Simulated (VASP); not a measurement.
A run of VASP 6.6.1 is set up as follows.

The input INCAR:

```
PREC = Accurate
ENCUT = 520
EDIFF = 1E-7
ISMEAR = -1
SIGMA = 0.02
LREAL = F
LASPH = T
NELM = 80
ALGO = Normal
ISIF = 2
LWAVE = F
LCHARG = F
LDIPOL = T
IDIPOL = 3
DIPOL = 0.5 0.5 0.500
GGA = PE
IBRION = 2
NSW = 60
EDIFFG = -0.01
KPAR = 4
```

KPOINTS

```
Automatic mesh
0
Gamma
  8 6 1
```

File POSCAR:

```
GaN
1.0
    3.2162655405      0.0000000000      0.0000000000
    0.0000000000      4.5484863476      0.0000000000
    0.0000000000      0.0000000000     20.8244000000
Ga N
4 4
Direct
    0.0000000000      0.8750000000      0.3841647704
    0.5000000000      0.3750000000      0.4613882565
    0.0000000000      0.8750000000      0.5386117430
    0.5000000000      0.3750000000      0.6158352296
    0.5000000000      0.6250000000      0.3841647704
    0.0000000000      0.1250000000      0.4613882565
    0.5000000000      0.6250000000      0.5386117430
    0.0000000000      0.1250000000      0.6158352296
```

Potentials or basis: VASP PAW PBE potentials, release 64 (Ga_d, N).

Command:

```bash
$ cat potpaw_PBE.64/Ga_d/POTCAR potpaw_PBE.64/N/POTCAR > POTCAR
$ mpirun -np 4 vasp_std > vasp.out
```

Question: Predict the band gap on the k mesh.

Answer: 1.53 eV (least direct gap 1.71 eV).

Question: Estimate the energy gained by relaxing.

Answer: 113.8 meV/atom.

Forces in eV/Å, atoms in the order of the input:
```
Ga   0.000  0.002  0.001
Ga   0.000  0.004  0.007
Ga   0.000  0.004 -0.007
Ga   0.000  0.002 -0.001
N    0.000 -0.006  0.003
N    0.000  0.000  0.000
N    0.000  0.000  0.000
N    0.000 -0.006 -0.003
```

The PBE relaxation behind this (8 atoms in its input) needed 12 min of wall time on 4 MPI ranks of AMD EPYC 7R13 (Zen 3). The host was shared with other jobs.
